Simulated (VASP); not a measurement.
# CoSi (P2_12_12_1) in VASP: further runs

The runs below take CoSi through single point, with PBEsol.

Program: VASP 6.6.1. These are calculated values, not measurements. Logs are shortened: lines on timing, memory, paths and dates and some standing lists are left out, and cuts for length are marked.

### Step 1. The cell of the first run

It takes space group P2_12_12_1 (No. 19, orthorhombic). The conventional cell has a = 4.254 Å, b = 4.386 Å, c = 4.386 Å, α = 90.00°, β = 90.00°, γ = 90.00°. Within 3.0 Å of Co (site symmetry 1) lie 7 Si at 2.25 to 2.40 Å and 6 Co at 2.64 to 2.69 Å. Within 3.0 Å of Si (site symmetry 1) lie 7 Co at 2.25 to 2.40 Å and 6 Si at 2.66 to 2.71 Å.

### Step 2. Single point, PBEsol (strain +0.000 along x and y, -0.030 along z)

File INCAR:

```
PREC = Accurate
ENCUT = 520
EDIFF = 1E-7
ISMEAR = 0
SIGMA = 0.15
LREAL = False
LASPH = True
NELM = 80
ALGO = Fast
ISIF = 2
LWAVE = False
LCHARG = False
GGA = PS
NBANDS = 36
```

File KPOINTS:

```
Automatic mesh
0
Gamma
  10 10 10
```

File POSCAR:

```
CoSi
1.0
    4.3858255181      0.0000000000      0.0000000000
    0.0000000000      4.3858255181      0.0000000000
    0.0000000000      0.0000000000      4.2542507526
Co Si
4 4
Direct
    0.1456446764      0.1456446764      0.1456446764
    0.3543553236      0.8543553236      0.6456446764
    0.6456446764      0.3543553236      0.8543553236
    0.8543553236      0.6456446764      0.3543553236
    0.8433288500      0.8433288500      0.8433288500
    0.6566711500      0.1566711500      0.3433288500
    0.3433288500      0.6566711500      0.1566711500
    0.1566711500      0.3433288500      0.6566711500
```

Potentials or basis: VASP PAW PBE potentials, release 64 (Co, Si).

On the command line:

```
cat potpaw_PBE.64/Co/POTCAR potpaw_PBE.64/Si/POTCAR > POTCAR
mpirun -np 1 vasp_std > vasp.out
```

OUTCAR:

```text
PREC = Accurate
   ENCUT = 520
   EDIFF = 1E-7
   ISMEAR = 0
   LREAL = False
   LASPH = True
   NELM = 80
   ISIF = 2
   GGA = PS

 ion  position               nearest neighbor table
   1  0.146  0.146  0.146-   8 2.25   5 2.27   6 2.30   7 2.31   8 2.34   6 2.39   7 2.40   2 2.64
                             2 2.64   3 2.68   3 2.68   4 2.69   4 2.69
   2  0.354  0.854  0.646-   7 2.25   6 2.27   5 2.30   8 2.31   7 2.34   5 2.39   8 2.40   1 2.64
                             1 2.64   4 2.68   4 2.68   3 2.69   3 2.69
   3  0.646  0.354  0.854-   6 2.25   7 2.27   8 2.30   5 2.31   6 2.34   8 2.39   5 2.40   4 2.64
                             4 2.64   1 2.68   1 2.68   2 2.69   2 2.69
   4  0.854  0.646  0.354-   5 2.25   8 2.27   7 2.30   6 2.31   5 2.34   7 2.39   6 2.40   3 2.64
                             3 2.64   2 2.68   2 2.68   1 2.69   1 2.69
   5  0.843  0.843  0.843-   4 2.25   1 2.27   2 2.30   3 2.31   4 2.34   2 2.39   3 2.40   6 2.66
                             6 2.66   7 2.69   7 2.69   8 2.71   8 2.71
   6  0.657  0.157  0.343-   3 2.25   2 2.27   1 2.30   4 2.31   3 2.34   1 2.39   4 2.40   5 2.66
                             5 2.66   8 2.69   8 2.69   7 2.71   7 2.71
   7  0.343  0.657  0.157-   2 2.25   3 2.27   4 2.30   1 2.31   2 2.34   4 2.39   1 2.40   8 2.66
                             8 2.66   5 2.69   5 2.69   6 2.71   6 2.71
   8  0.157  0.343  0.657-   1 2.25   4 2.27   3 2.30   2 2.31   1 2.34   3 2.39   2 2.40   7 2.66
                             7 2.66   6 2.69   6 2.69   5 2.71   5 2.71

  LATTYP: Found a simple tetragonal cell.
 ALAT       =     4.3858255181
 C/A-ratio  =     0.9700000000

  Lattice vectors:

 A1 = (   4.3858255181,   0.0000000000,   0.0000000000)
 A2 = (   0.0000000000,   4.3858255181,   0.0000000000)
 A3 = (   0.0000000000,   0.0000000000,   4.2542507526)

Analysis of symmetry for initial positions (statically):
=====================================================================
 Subroutine PRICEL returns:
 Original cell was already a primitive cell.

 Routine SETGRP: Setting up the symmetry group for a
 simple tetragonal supercell.

 Subroutine GETGRP returns: Found  4 space group operations
 (whereof  1 operations were pure point group operations)
 out of a pool of 16 trial point group operations.

The static configuration has the point symmetry C_1 .
 The point group associated with its full space group is D_2 .

Analysis of symmetry for dynamics (positions and initial velocities):
=====================================================================
 Subroutine PRICEL returns:
 Original cell was already a primitive cell.

 Routine SETGRP: Setting up the symmetry group for a
 simple tetragonal supercell.

 Subroutine GETGRP returns: Found  4 space group operations
 (whereof  1 operations were pure point group operations)
 out of a pool of 16 trial point group operations.

The dynamic configuration has the point symmetry C_1 .
 The point group associated with its full space group is D_2 .

 Subroutine INISYM returns: Found  4 space group operations
 (whereof  1 operations are pure point group operations),
 and found     1 'primitive' translations

----------------------------------------------------------------------------------------

                                     Primitive cell

  volume of cell :      81.8325

  direct lattice vectors                    reciprocal lattice vectors
     4.385825518  0.000000000  0.000000000     0.228007246  0.000000000  0.000000000
     0.000000000  4.385825518  0.000000000     0.000000000  0.228007246  0.000000000
     0.000000000  0.000000000  4.254250753     0.000000000  0.000000000  0.235059017

  length of vectors
     4.385825518  4.385825518  4.254250753     0.228007246  0.228007246  0.235059017

  position of ions in fractional coordinates (direct lattice)
     0.145644676  0.145644676  0.145644676
     0.354355324  0.854355324  0.645644676
     0.645644676  0.354355324  0.854355324
     0.854355324  0.645644676  0.354355324
     0.843328850  0.843328850  0.843328850
     0.656671150  0.156671150  0.343328850
     0.343328850  0.656671150  0.156671150
     0.156671150  0.343328850  0.656671150

  ion indices of the primitive-cell ions
   primitive index   ion index
                 1           1
                 2           2
                 3           3
                 4           4
                 5           5
                 6           6
                 7           7
                 8           8

----------------------------------------------------------------------------------------

 KPOINTS: Automatic mesh

Automatic generation of k-mesh.
 Grid dimensions read from file:
 generate k-points for:   10   10   10

 Generating k-lattice:

  Cartesian coordinates                     Fractional coordinates (reciprocal lattice)
     0.022800725  0.000000000  0.000000000     0.100000000  0.000000000  0.000000000
     0.000000000  0.022800725  0.000000000     0.000000000  0.100000000  0.000000000
     0.000000000  0.000000000  0.023505902     0.000000000  0.000000000  0.100000000

  Length of vectors
     0.022800725  0.022800725  0.023505902

  Shift w.r.t. Gamma in fractional coordinates (k-lattice)
     0.000000000  0.000000000  0.000000000

 Subroutine IBZKPT returns following result:
 ===========================================

 Found    216 irreducible k-points:

 Following reciprocal coordinates:
            Coordinates               Weight
  0.000000  0.000000  0.000000      1.000000
  0.100000  0.000000  0.000000      2.000000
  0.000000  0.100000  0.000000      2.000000
  0.200000  0.000000  0.000000      2.000000
  0.000000  0.200000  0.000000      2.000000
  0.300000  0.000000  0.000000      2.000000
[... 16 lines left out ...]
 -0.200000  0.300000  0.000000      4.000000
  0.400000  0.200000  0.000000      4.000000
 [... further k-points ...]
   k-points           NKPTS =    216   k-points in BZ     NKDIM =    216   number of bands    NBANDS=     36
   number of dos      NEDOS =    301   number of ions     NIONS =      8
   total plane-waves  NPLWV =  41472
   dimension x,y,z NGX =    36 NGY =   36 NGZ =   32
   dimension x,y,z NGXF=    72 NGYF=   72 NGZF=   64
   ions per type =               4   4
   NGX,Y,Z   is equivalent  to a cutoff of  13.65, 13.65, 12.50 a.u.
   NGXF,Y,Z  is equivalent  to a cutoff of  27.29, 27.29, 25.01 a.u.
 SYSTEM =  unknown system
   PREC   = accura    normal or accurate (medium, high low for compatibility)
   ISTART =      0    job   : 0-new  1-cont  2-samecut
   ICHARG =      2    charge: 1-file 2-atom 10-const
   ISPIN  =      1    spin polarized calculation?
   LNONCOLLINEAR =      F non collinear calculations
   LSORBIT =      F    spin-orbit coupling
   LASPH  =      T    aspherical Exc in radial PAW
   ENCUT  =  520.0 eV  38.22 Ry    6.18 a.u.   8.15  8.15  7.91*2*pi/ulx,y,z
   NELM   =     80;   NELMIN=  2; NELMDL= -5     # of ELM steps
   EDIFF  = 0.1E-06   stopping-criterion for ELM
   LREAL  =      F    real-space projection
   EDIFFG = 0.1E-05   stopping-criterion for IOM
   NSW    =      0    number of steps for IOM
   IBRION =     -1    ionic relax: 0-MD 1-quasi-New 2-CG
   NFREE  =      0    steps in history (QN), initial steepest desc. (CG)
   ISIF   =      2    stress and relaxation
   ISYM   =      2    0-nonsym 1-usesym 2-fastsym
   POTIM  = 0.5000    time-step for ionic-motion
   TEBEG  =    0.0;   TEEND  =   0.0 temperature during run
   PSTRESS=    0.0 pullay stress
   NELECT =      52.0000    total number of electrons
   NUPDOWN=      -1.0000    fix difference up-down
   EMIN   =  10.00;   EMAX   =-10.00  energy-range for DOS
   EFERMI =   0.00;   METHOD = LEGACY
   ISMEAR =     0;   SIGMA  =   0.15  broadening in eV -4-tet -1-fermi 0-gaus
   EFERMI_NEDOS =   21; number of points for ismear=-14 and -15
   IALGO  =     68    algorithm
   IMIX   =      4    mixing-type and parameters
     AMIX     =   0.40;   BMIX     =  1.00
     AMIX_MAG =   1.60;   BMIX_MAG =  1.00
  volume/ion in A,a.u.               =      10.23        69.03
  Fermi-wavevector in a.u.,A,eV,Ry     =   1.407453  2.659701 26.952121  1.980925
  Thomas-Fermi vector in A             =   2.529711
   LORBIT       =      0    0 simple, 1 ext, 2 COOP (PROOUT), +10 PAW based schemes
   GGA     = PS    functional components
   LHFCALC =     F    Hartree Fock is set to
   AEXX    =    0.0000 exact exchange contribution
   IVDW    =     0    specifies the selected vdW correction
   LEPSILON=     F    determine dielectric tensor
   LRPA    =     F    only Hartree local field effects (RPA)
 non-spin polarized calculation
 RMM-DIIS sequential band-by-band and
 Gauss-broadening in eV      SIGMA  =   0.15
  energy-cutoff  :      520.00
  volume of cell :       81.83
 maximum number of plane-waves:      2240
 NGX is ok and might be reduce to    36
   NGX = 17   NGY = 17   NGZ = 15

 number of electron      51.9999999 magnetization

 Free energy of the ion-electron system (eV)
  ---------------------------------------------------
  ext. energy  EPLUGINS =         0.00000000
  ---------------------------------------------------
  free energy    TOTEN  =       -59.71979640 eV

  energy without entropy =      -59.70440160  energy(sigma->0) =      -59.71209900

 E-fermi :  12.9962     XC(G=0): -13.2851

 val. band max:       12.9680617024   @ k =   0.0000   0.0000   0.0000
 cond. band min:      13.0039519977   @ k =   0.4000   0.4000   0.5000
 fundamental gap:      0.0358902953
 Fermi energy:        12.9962029164

 k-point     1 :       0.0000    0.0000    0.0000
  band No.  band energies     occupation
      1      -1.2299      2.00000
      2       4.3469      2.00000
      3       4.5092      2.00000
      4       4.6018      2.00000
      5       7.1074      2.00000
      6       7.1631      2.00000
[... 28 lines left out ...]
     35      16.8557      0.00000
     36      18.0228      0.00000

 k-point     2 :       0.1000    0.0000    0.0000
  band No.  band energies     occupation
      1      -1.1532      2.00000
      2       3.7983      2.00000
      3       4.5569      2.00000
      4       5.0057      2.00000
      5       6.7597      2.00000
      6       7.3060      2.00000
[... 28 lines left out ...]
     35      17.0209      0.00000
     36      18.3134      0.00000
[... 817 lines left out ...]
     35      17.5802      0.00000
     36      18.3019      0.00000

 k-point    24 :       0.4000    0.2000    0.0000
  band No.  band energies     occupation
      1       0.2521      2.00000
      2       1.5955      2.00000
      3       4.2414      2.00000
      4       5.2198      2.00000
      5       6.8755      2.00000
      6       7.1200      2.00000
[... 28 lines left out ...]
     35      17.4280      0.00000
     36      19.3664      0.00000

 [... further k-points ...]
[... 5 lines left out ...]
  --------------------------------------------------------------------------------------
  -------------------------------------------------------------------------------------
  Total        2.7877711      2.8651753      7.4805780      0.0000000      0.0000000      0.0000000
  in kB       54.5810534     56.0965301    146.4603124      0.0000000      0.0000000      0.0000000
  external PRESSURE =      85.7126320 kB  Pullay stress =       0.0000000 kB

 VOLUME and BASIS-vectors are now :
 -----------------------------------------------------------------------------
  energy-cutoff  :      520.00
  volume of cell :       81.83
      direct lattice vectors                 reciprocal lattice vectors
     4.385825518  0.000000000  0.000000000     0.228007246  0.000000000  0.000000000
     0.000000000  4.385825518  0.000000000     0.000000000  0.228007246  0.000000000
     0.000000000  0.000000000  4.254250753     0.000000000  0.000000000  0.235059017

 POSITION                                       TOTAL-FORCE (eV/Angst)
 -----------------------------------------------------------------------------------
      0.63877      0.63877      0.61961         0.007356      0.013718      0.096170
      1.55414      3.74705      2.74673        -0.007356     -0.013718      0.096170
      2.83168      1.55414      3.63464         0.007356     -0.013718     -0.096170
      3.74705      2.83168      1.50752        -0.007356      0.013718     -0.096170
      3.69869      3.69869      3.58773        -0.014109      0.038470      0.065629
      2.88005      0.68713      1.46061         0.014109     -0.038470      0.065629
      1.50578      2.88005      0.66652        -0.014109     -0.038470     -0.065629
      0.68713      1.50578      2.79364         0.014109      0.038470     -0.065629
 -----------------------------------------------------------------------------------
    total drift:                                0.000000      0.000000      0.000000

  FREE ENERGIE OF THE ION-ELECTRON SYSTEM (eV)
  ---------------------------------------------------
  free  energy   TOTEN  =       -59.7197963987 eV

  energy  without entropy=      -59.7044015958  energy(sigma->0) =      -59.71209900
```

It took 22 min on 1 thread of Oxide Virtual Turin-like, shared host; peak memory 0.53 GiB.

What came out:

- Free energy: -59.7198 eV
- Pressure: 8.6 GPa
- Largest force: 0.097 eV/Å
- Band gap on the k mesh: zero (bands 26 and 27 overlap by 0.25 eV)

Forces on the atoms (eV/Å):
```
Co   0.007  0.014  0.096
Co  -0.007 -0.014  0.096
Co   0.007 -0.014 -0.096
Co  -0.007  0.014 -0.096
Si  -0.014  0.038  0.066
Si   0.014 -0.038  0.066
Si  -0.014 -0.038 -0.066
Si   0.014  0.038 -0.066
```

Caveat: the cell differs from its parent crystal (strain +0.000 along x and y, -0.030 along z); the stress differs along the axes, from 5 to 15 GPa; the PAW data sets were made with another functional, which shifts forces and pressure a little; the run has no spin polarisation. Spin polarisation is off, so any magnetic state and its effect on volume and gap are missing.

### Step 3. Single point, PBEsol (strain +0.000 along x and y, +0.030 along z)

File INCAR:

```
SYSTEM = CoSi
  PREC = Accurate
  ENCUT = 520
  EDIFF = 1E-6
  ISMEAR = 0
  SIGMA = 0.15
  LREAL = .FALSE.
  LASPH = .TRUE.
  NELM = 80
  ALGO = Fast
  ISIF = 2
  LWAVE = .FALSE.
  LCHARG = .FALSE.
  GGA = PS
  NBANDS = 36
```

File KPOINTS:

```
Automatic mesh
0
G
  10 10 10
  0 0 0
```

Edit POSCAR of step 2 so:

```diff
@@ -4,3 +4,3 @@
     0.0000000000      4.3858255181      0.0000000000
-    0.0000000000      0.0000000000      4.2542507526
+    0.0000000000      0.0000000000      4.5174002836
 Co Si
```

Potentials or basis: VASP PAW PBE potentials, release 64 (Co, Si).

On the command line:

```
cat potpaw_PBE.64/Co/POTCAR potpaw_PBE.64/Si/POTCAR > POTCAR
mpirun -np 1 vasp_std > vasp.out
```

Run time: 21 min. Hardware: 1 thread of Oxide Virtual Turin-like, shared host; peak memory 0.56 GiB.

The run converged. Its results:

```yaml
Free_energy: -59.7449 eV
Pressure: -6.6 GPa
Largest_force: 0.071 eV/Å
Band_gap_on_the_k_mesh: zero (bands 26 and 27 overlap by 0.22 eV)
```

Forces in eV/Å, atoms in the order of the input:
```
Co  -0.009 -0.029 -0.064
Co   0.009  0.029 -0.064
Co  -0.009  0.029  0.064
Co   0.009 -0.029  0.064
Si   0.014 -0.002 -0.059
Si  -0.014  0.002 -0.059
Si   0.014  0.002  0.059
Si  -0.014 -0.002  0.059
```

Stress tensor (GPa, compression positive):
```
 -4.50   0.00   0.00
  0.00  -4.40   0.00
  0.00   0.00 -10.80
```

Levels at points of the mesh, in eV from the Fermi level:
| k point | band 22 | band 23 | band 24 | band 25 | band 26 | band 27 | band 28 | band 29 | band 30 | band 31 |
| --- | --- | --- | --- | --- | --- | --- | --- | --- | --- | --- |
| (0.00, 0.00, 0.00) | -0.87 | -0.84 | -0.79 | -0.06 | -0.05 | -0.03 | 2.47 | 2.49 | 2.50 | 2.80 |
| (0.50, 0.00, 0.00) | -1.10 | -0.70 | -0.70 | -0.53 | -0.53 | 1.03 | 1.03 | 1.38 | 1.38 | 4.15 |
| (0.00, 0.50, 0.00) | -1.08 | -0.71 | -0.71 | -0.53 | -0.53 | 0.89 | 0.89 | 1.52 | 1.52 | 4.23 |
| (0.50, 0.50, 0.00) | -1.49 | -1.10 | -1.10 | -0.09 | -0.09 | 0.49 | 0.49 | 1.91 | 1.91 | 2.27 |
| (0.00, 0.00, 0.50) | -1.05 | -0.64 | -0.64 | -0.51 | -0.51 | 0.99 | 0.99 | 1.53 | 1.53 | 4.25 |
| (0.50, 0.00, 0.50) | -1.49 | -1.00 | -1.00 | -0.08 | -0.08 | 0.60 | 0.60 | 2.02 | 2.02 | 2.57 |
| (0.00, 0.50, 0.50) | -1.58 | -1.00 | -1.00 | -0.06 | -0.06 | 0.58 | 0.58 | 2.03 | 2.03 | 2.62 |
| (0.50, 0.50, 0.50) | -1.25 | -1.25 | -1.25 | -0.26 | -0.26 | -0.26 | -0.26 | 5.31 | 5.31 | 5.31 |

Caveat: the cell differs from its parent crystal (strain +0.000 along x and y, +0.030 along z); the stress differs along the axes, from -11 to -4 GPa; the PAW data sets were made with another functional, which shifts forces and pressure a little; the run has no spin polarisation.

The gap in the log of VASP goes by the Fermi energy; the results here count the filled bands.